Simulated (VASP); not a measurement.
# Ra2BrN (R-3m) in VASP: notebook

Runs on Ra2BrN. Level: PBE. Tasks: single point.

Everything below comes from runs of VASP 6.6.1. Logs are shortened: lines on timing, memory, paths and dates and some standing lists are left out, and cuts for length are marked.

### 1 The cell of the first run

Symmetry: R-3m, No. 166, trigonal system. Conventional cell: a = 4.462 Å, b = 4.462 Å, c = 25.497 Å, α = 90.00°, β = 90.00°, γ = 120.00°. Ra (site symmetry 3m) has 3 N at 3.02 Å and 3 Br at 3.71 Å and 3 Ra at 4.08 Å within 4.1 Å. Within 5.0 Å of Br (site symmetry -3m) lie 6 Ra at 3.71 Å and 6 Br at 4.46 Å and 6 N at 4.97 Å. N (site symmetry -3m) has 6 Ra at 3.02 Å within 4.0 Å.

### 2 Single point, PBE

The input, INCAR:

```
SYSTEM = Ra2BrN
PREC     = Accurate       ! precision mode
ENCUT    = 520            ! plane-wave cutoff, eV
EDIFF    = 1E-6           ! SCF threshold, eV
ISMEAR   = 0              ! smearing method
SIGMA    = 0.05           ! smearing width, eV
LREAL    = .False.        ! projectors in reciprocal space
LASPH    = .True.         ! aspherical terms in the spheres
NELM     = 100            ! most SCF steps
ALGO     = Normal         ! electronic algorithm
ISIF     = 2              ! what is computed and relaxed
LWAVE    = .False.        ! write WAVECAR
LCHARG   = .True.         ! write CHGCAR
GGA      = PE             ! functional
LELF     = .True.         ! ELF
LVHAR    = .True.       
NBANDS   = 24             ! bands
```

The input, KPOINTS:

```
regular mesh
0
Gamma
  6 6 6
  0 0 0
```

The input, POSCAR:

```
Ra2BrN
1.0
    2.2310147019      1.2880769387      8.4989814036
   -2.2310147019      1.2880769387      8.4989814036
    0.0000000000     -2.5761538773      8.4989814036
Ra Br N
2 1 1
Direct
    0.2286592600      0.2286592600      0.2286592600
    0.7713407400      0.7713407400      0.7713407400
    0.0000000000      0.0000000000      0.0000000000
    0.5000000000      0.5000000000      0.5000000000
```

Potentials or basis: VASP PAW PBE potentials, release 64 (Ra_sv, Br, N).

Launch:

```sh
$ cat potpaw_PBE.64/Ra_sv/POTCAR potpaw_PBE.64/Br/POTCAR potpaw_PBE.64/N/POTCAR > POTCAR
$ mpirun -np 1 vasp_std > vasp.out
```

OUTCAR:

```text
SYSTEM = Ra2BrN
   PREC = Accurate
   ENCUT = 520
   EDIFF = 1E-6
   ISMEAR = 0
   LREAL = .False.
   LASPH = .True.
   NELM = 100
   ISIF = 2
   GGA = PE

 ion  position               nearest neighbor table
   1  0.229  0.229  0.229-
   2  0.771  0.771  0.771-
   3  0.000  0.000  0.000-
   4  0.500  0.500  0.500-

  LATTYP: Found a trigonal (rhomboedric) cell.
 ALAT       =     8.8808363175
 COS(alpha) =     0.8737803043

  Lattice vectors:

 A1 = (   2.2310147019,   1.2880769387,   8.4989814036)
 A2 = (  -2.2310147019,   1.2880769387,   8.4989814036)
 A3 = (   0.0000000000,  -2.5761538773,   8.4989814036)

Analysis of symmetry for initial positions (statically):
=====================================================================
 Subroutine PRICEL returns:
 Original cell was already a primitive cell.

 Routine SETGRP: Setting up the symmetry group for a
 trigonal (rhombohedral) supercell.

 Subroutine GETGRP returns: Found 12 space group operations
 (whereof 12 operations were pure point group operations)
 out of a pool of 12 trial point group operations.

The static configuration has the point symmetry D_3d.

Analysis of symmetry for dynamics (positions and initial velocities):
=====================================================================
 Subroutine PRICEL returns:
 Original cell was already a primitive cell.

 Routine SETGRP: Setting up the symmetry group for a
 trigonal (rhombohedral) supercell.

 Subroutine GETGRP returns: Found 12 space group operations
 (whereof 12 operations were pure point group operations)
 out of a pool of 12 trial point group operations.

The dynamic configuration has the point symmetry D_3d.

 Subroutine INISYM returns: Found 12 space group operations
 (whereof 12 operations are pure point group operations),
 and found     1 'primitive' translations

----------------------------------------------------------------------------------------

                                     Primitive cell

  volume of cell :     146.5421

  direct lattice vectors                    reciprocal lattice vectors
     2.231014702  1.288076939  8.498981404     0.224113270  0.129391857  0.039220386
    -2.231014702  1.288076939  8.498981404    -0.224113270  0.129391857  0.039220386
     0.000000000 -2.576153877  8.498981404     0.000000000 -0.258783713  0.039220386

  length of vectors
     8.880836318  8.880836318  8.880836318     0.261738895  0.261738895  0.261738895

  position of ions in fractional coordinates (direct lattice)
     0.228659260  0.228659260  0.228659260
     0.771340740  0.771340740  0.771340740
     0.000000000  0.000000000  0.000000000
     0.500000000  0.500000000  0.500000000

  ion indices of the primitive-cell ions
   primitive index   ion index
                 1           1
                 2           2
                 3           3
                 4           4

----------------------------------------------------------------------------------------

 KPOINTS: regular mesh

Automatic generation of k-mesh.
 Grid dimensions read from file:
 generate k-points for:    6    6    6

 Generating k-lattice:

  Cartesian coordinates                     Fractional coordinates (reciprocal lattice)
     0.037352212  0.021565309  0.006536731     0.166666667  0.000000000  0.000000000
    -0.037352212  0.021565309  0.006536731     0.000000000  0.166666667  0.000000000
     0.000000000 -0.043130619  0.006536731     0.000000000  0.000000000  0.166666667

  Length of vectors
     0.043623149  0.043623149  0.043623149

  Shift w.r.t. Gamma in fractional coordinates (k-lattice)
     0.000000000  0.000000000  0.000000000

 Subroutine IBZKPT returns following result:
 ===========================================

 Found     32 irreducible k-points:

 Following reciprocal coordinates:
            Coordinates               Weight
  0.000000  0.000000  0.000000      1.000000
  0.166667  0.000000  0.000000      6.000000
  0.333333  0.000000 -0.000000      6.000000
  0.500000  0.000000  0.000000      3.000000
  0.166667  0.166667  0.000000      6.000000
  0.333333  0.166667  0.000000     12.000000
[... 16 lines left out ...]
  0.500000  0.500000  0.166667      6.000000
 -0.333333  0.500000  0.166667     12.000000
 [... further k-points ...]
   k-points           NKPTS =     32   k-points in BZ     NKDIM =     32   number of bands    NBANDS=     24
   number of dos      NEDOS =    301   number of ions     NIONS =      4
   total plane-waves  NPLWV = 343000
   dimension x,y,z NGX =    70 NGY =   70 NGZ =   70
   dimension x,y,z NGXF=   140 NGYF=  140 NGZF=  140
   ions per type =               2   1   1
   NGX,Y,Z   is equivalent  to a cutoff of  13.10, 13.10, 13.10 a.u.
   NGXF,Y,Z  is equivalent  to a cutoff of  26.21, 26.21, 26.21 a.u.
 SYSTEM =  Ra2BrN
   PREC   = accura    normal or accurate (medium, high low for compatibility)
   ISTART =      0    job   : 0-new  1-cont  2-samecut
   ICHARG =      2    charge: 1-file 2-atom 10-const
   ISPIN  =      1    spin polarized calculation?
   LNONCOLLINEAR =      F non collinear calculations
   LSORBIT =      F    spin-orbit coupling
   LASPH  =      T    aspherical Exc in radial PAW
   ENCUT  =  520.0 eV  38.22 Ry    6.18 a.u.  16.51 16.51 16.51*2*pi/ulx,y,z
   NELM   =    100;   NELMIN=  2; NELMDL= -5     # of ELM steps
   EDIFF  = 0.1E-05   stopping-criterion for ELM
   LREAL  =      F    real-space projection
   EDIFFG = 0.1E-04   stopping-criterion for IOM
   NSW    =      0    number of steps for IOM
   IBRION =     -1    ionic relax: 0-MD 1-quasi-New 2-CG
   NFREE  =      0    steps in history (QN), initial steepest desc. (CG)
   ISIF   =      2    stress and relaxation
   ISYM   =      2    0-nonsym 1-usesym 2-fastsym
   POTIM  = 0.5000    time-step for ionic-motion
   TEBEG  =    0.0;   TEEND  =   0.0 temperature during run
   PSTRESS=    0.0 pullay stress
   NELECT =      32.0000    total number of electrons
   NUPDOWN=      -1.0000    fix difference up-down
   EMIN   =  10.00;   EMAX   =-10.00  energy-range for DOS
   EFERMI =   0.00;   METHOD = LEGACY
   ISMEAR =     0;   SIGMA  =   0.05  broadening in eV -4-tet -1-fermi 0-gaus
   EFERMI_NEDOS =   21; number of points for ismear=-14 and -15
   IALGO  =     38    algorithm
   IMIX   =      4    mixing-type and parameters
     AMIX     =   0.40;   BMIX     =  1.00
     AMIX_MAG =   1.60;   BMIX_MAG =  1.00
  volume/ion in A,a.u.               =      36.64       247.23
  Fermi-wavevector in a.u.,A,eV,Ry     =   0.985835  1.862957 13.223091  0.971870
  Thomas-Fermi vector in A             =   2.117171
   LORBIT       =      0    0 simple, 1 ext, 2 COOP (PROOUT), +10 PAW based schemes
   GGA     = PE    functional components
   LHFCALC =     F    Hartree Fock is set to
   AEXX    =    0.0000 exact exchange contribution
   IVDW    =     0    specifies the selected vdW correction
   LEPSILON=     F    determine dielectric tensor
   LRPA    =     F    only Hartree local field effects (RPA)
 non-spin polarized calculation
 Gauss-broadening in eV      SIGMA  =   0.05
  energy-cutoff  :      520.00
  volume of cell :      146.54
 maximum number of plane-waves:      3979
 NGX is ok and might be reduce to    70
   NGX = 33   NGY = 33   NGZ = 33

 number of electron      32.0000000 magnetization

 Free energy of the ion-electron system (eV)
  ---------------------------------------------------
  ext. energy  EPLUGINS =         0.00000000
  ---------------------------------------------------
  free energy    TOTEN  =       -16.62203172 eV

  energy without entropy =      -16.62203172  energy(sigma->0) =      -16.62203172

 E-fermi :   3.1407     XC(G=0):  -8.3145

 val. band max:        2.9288199175   @ k =   0.5000   0.5000   0.0000
 cond. band min:       3.3417676597   @ k =   0.0000   0.0000   0.0000
 fundamental gap:      0.4129477422
 Fermi energy:         3.1406556037

 k-point     1 :       0.0000    0.0000    0.0000
  band No.  band energies     occupation
      1     -26.5729      2.00000
      2     -26.5121      2.00000
      3     -12.5484      2.00000
      4      -9.3057      2.00000
      5      -8.1029      2.00000
      6      -8.1029      2.00000
[... 16 lines left out ...]
     23       7.5290      0.00000
     24       7.5547      0.00000

 k-point     2 :       0.1667    0.0000    0.0000
  band No.  band energies     occupation
      1     -26.5623      2.00000
      2     -26.5087      2.00000
      3     -12.5212      2.00000
      4      -9.3244      2.00000
      5      -8.3622      2.00000
      6      -8.1651      2.00000
[... 16 lines left out ...]
     23       7.4687      0.00000
     24       8.0450      0.00000

 k-point     3 :       0.3333    0.0000   -0.0000
  band No.  band energies     occupation
      1     -26.5389      2.00000
      2     -26.5042      2.00000
      3     -12.4677      2.00000
      4      -9.4040      2.00000
      5      -8.6726      2.00000
      6      -8.2720      2.00000
[... 16 lines left out ...]
     23       8.0245      0.00000
     24       8.2488      0.00000

 k-point     4 :       0.5000    0.0000    0.0000
  band No.  band energies     occupation
      1     -26.5242      2.00000
      2     -26.5049      2.00000
      3     -12.4413      2.00000
      4      -9.4860      2.00000
      5      -8.7486      2.00000
      6      -8.3207      2.00000
[... 16 lines left out ...]
     23       7.7974      0.00000
     24       9.1698      0.00000

 k-point     5 :       0.1667    0.1667    0.0000
  band No.  band energies     occupation
      1     -26.5623      2.00000
      2     -26.5088      2.00000
      3     -12.5210      2.00000
      4      -9.3302      2.00000
      5      -8.3389      2.00000
      6      -8.1670      2.00000
[... 451 lines left out ...]
 k-point    22 :      -0.1667    0.3333    0.1667
  band No.  band energies     occupation
      1     -26.5245      2.00000
      2     -26.5046      2.00000
      3     -12.4415      2.00000
      4      -9.4107      2.00000
      5      -8.7221      2.00000
      6      -8.5050      2.00000
[... 16 lines left out ...]
     23       8.1412      0.00000
     24       8.2422      0.00000

 k-point    23 :       0.5000    0.5000    0.1667
  band No.  band energies     occupation
      1     -26.5387      2.00000
      2     -26.5044      2.00000
      3     -12.4690      2.00000
      4      -9.3943      2.00000
      5      -8.6313      2.00000
      6      -8.3248      2.00000
[... 16 lines left out ...]
     23       7.7613      0.00000
     24       8.5227      0.00000

 k-point    24 :      -0.3333    0.5000    0.1667
  band No.  band energies     occupation
      1     -26.5244      2.00000
      2     -26.5047      2.00000
      3     -12.4426      2.00000
      4      -9.4139      2.00000
      5      -8.6923      2.00000
      6      -8.4754      2.00000
[... 16 lines left out ...]
     23       8.3358      0.00000
     24       8.4596      0.00000

 [... further k-points ...]

------------------------ aborting loop because EDIFF is reached ----------------------------------------

  FORCE on cell =-STRESS in cart. coord.  units (eV):
  Direction    XX          YY          ZZ          XY          YZ          ZX
  --------------------------------------------------------------------------------------
  -------------------------------------------------------------------------------------
  Total       -2.8230557     -2.8230557     -2.9768300      0.0000000     -0.0000000      0.0000000
  in kB      -30.8650978    -30.8650978    -32.5463469      0.0000000     -0.0000000      0.0000000
  external PRESSURE =     -31.4255141 kB  Pullay stress =       0.0000000 kB

 VOLUME and BASIS-vectors are now :
 -----------------------------------------------------------------------------
  energy-cutoff  :      520.00
  volume of cell :      146.54
      direct lattice vectors                 reciprocal lattice vectors
     2.231014702  1.288076939  8.498981404     0.224113270  0.129391857  0.039220386
    -2.231014702  1.288076939  8.498981404    -0.224113270  0.129391857  0.039220386
     0.000000000 -2.576153877  8.498981404     0.000000000 -0.258783713  0.039220386

 POSITION                                       TOTAL-FORCE (eV/Angst)
 -----------------------------------------------------------------------------------
      0.00000      0.00000      5.83011        -0.000000     -0.000000     -0.284181
      0.00000      0.00000     19.66683        -0.000000      0.000000      0.284181
      0.00000      0.00000      0.00000        -0.000000     -0.000000     -0.000000
      0.00000      0.00000     12.74847         0.000000      0.000000     -0.000000
 -----------------------------------------------------------------------------------
    total drift:                               -0.000000     -0.000000      0.000000

  FREE ENERGIE OF THE ION-ELECTRON SYSTEM (eV)
  ---------------------------------------------------
  free  energy   TOTEN  =       -16.6220317241 eV

  energy  without entropy=      -16.6220317240  energy(sigma->0) =      -16.62203172
```

Wall time 9.3 min (1 thread of AMD EPYC 7R13 (Zen 3), shared host); peak memory 0.74 GiB.

What came out:

```
Free energy            : -16.6220 eV
Pressure               : -3.1 GPa
Largest force          : 0.284 eV/Å
Band gap on the k mesh : 0.41 eV (least direct gap 0.89 eV)
```

Forces on the atoms (eV/Å):
```
Ra   0.000  0.000 -0.284
Ra   0.000  0.000  0.284
Br   0.000  0.000  0.000
N    0.000  0.000  0.000
```

Stress tensor (GPa, compression positive):
```
-3.09  0.00  0.00
 0.00 -3.09  0.00
 0.00  0.00 -3.25
```

Levels at points of the mesh, in eV from the valence-band top:
```
           k point  band 14  band 15  band 16  band 17  band 18  band 19
(0.00, 0.00, 0.00)    -1.11    -0.48    -0.48     0.41     2.71     3.08
(0.50, 0.00, 0.00)    -1.04    -0.26    -0.07     1.65     2.70     3.25
(0.50, 0.50, 0.00)    -0.79    -0.21     0.00     1.27     2.91     3.45
(0.50, 0.50, 0.50)    -1.43    -0.52    -0.52     1.70     2.31     2.61
```

Caveat: the cell stands under tension; spin-orbit coupling is left out, which moves the levels of the heavy elements.

[end of part 1 of 2]
